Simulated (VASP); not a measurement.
Set up this calculation in VASP 6.6.1, as the native input.

```yaml
Task: single point
Functional: PBEsol
Potentials_or_basis: VASP PAW PBE potentials, release 64 (Ca_sv, F)
Cutoff: 600 eV
k_mesh: 8 × 8 × 8
Occupations: gaussian, width 0.05 eV
Spin: no spin polarisation
Dipole_correction: no
Further_INCAR_settings: ALGO = Normal; EDIFF = 1e-06; NBANDS = 19
```

The structure of CaF2 lies in POSCAR:

```
CaF2
1.0
    3.6890854388      0.0000000000      0.0000000000
    0.0000000000      3.6890854388      0.0000000000
    0.0000000000      0.0000000000      3.1228355737
Ca F
1 2
Direct
    0.0000000000      0.0000000000      0.5000000000
    0.0000000000      0.5000000000      0.0000000000
    0.5000000000      0.0000000000      0.0000000000
```

This cell differs from its parent crystal: ratio of the length along z to the lengths across it x 1.05, volume and fractional coordinates fixed.

One way to write it, as run:

INCAR

```
  PREC = Accurate
  ENCUT = 600
  EDIFF = 1E-6
  ISMEAR = 0
  SIGMA = 0.05
  LREAL = False
  LASPH = True
  NELM = 120
  ALGO = Normal
  ISIF = 2
  LWAVE = False
  LCHARG = False
  GGA = PS
  NBANDS = 19
  GGA_COMPAT = False
```

KPOINTS

```
Automatic mesh
0
Gamma
  8 8 8
```

Potentials or basis: VASP PAW PBE potentials, release 64 (Ca_sv, F).

Launch:

```sh
$ cat potpaw_PBE.64/Ca_sv/POTCAR potpaw_PBE.64/F/POTCAR > POTCAR
$ mpirun -np 1 vasp_std > vasp.out
```

It gave:

| Quantity | Value |
| --- | --- |
| Pressure | -4.0 GPa |
| Band gap on the k mesh | 4.84 eV, indirect (least direct gap 5.42 eV) |

Caveat: the PAW data sets were made with another functional, which shifts forces and pressure a little.

Wall time 48 s on 1 thread of AMD EPYC 9R45 (Zen 5) (shared host), peak memory 0.17 GiB.
